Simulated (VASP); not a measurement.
Crystal: TaN.

```
Ta N
1.0
     2.93800    0.00000    0.00000
    -1.46900    2.54438    0.00000
     0.00000    0.00000    2.88300
Ta N
1 1
Direct
  0.33333 0.66667 0.50000
  0.00000 0.00000 0.00000
```

Base run:

```yaml
Program: VASP 6.6.1
Functional: LDA
Potentials_or_basis: VASP PAW LDA potentials, release 64 (Ta_pv, N)
Cutoff: 600 eV
k_mesh: 7 × 7 × 7
Occupations: gaussian, width 0.05 eV
Spin: collinear spin
Starting_moments: "[2.0, 0.0] μB"
Hubbard_terms: Ta d U = 7.0 eV
```

Its results: pressure 13.5 GPa.

The run is repeated on the same cell with these changes: moments at the start from [2.0, 0.0] to [0.96, -0.01]; fixed moment from none to 1.8 μB. What comes out?

Pressure 34.3 GPa; site moments Ta +1.30; N +0.04 μB.

Caveats: the cell stands under pressure; the total moment is fixed, so each spin has its own Fermi level and the state may be an excited one (at least some runs).

Of two timed runs behind this (LDA+U single point; inputs of 2 atoms), the shorter took 18 s of wall time and the longer 23 s, on one MPI rank of Intel Xeon 8481C. Launch command: `mpirun -np 1 vasp_std > vasp.out`. The hosts were shared with other jobs, which can slow a run.
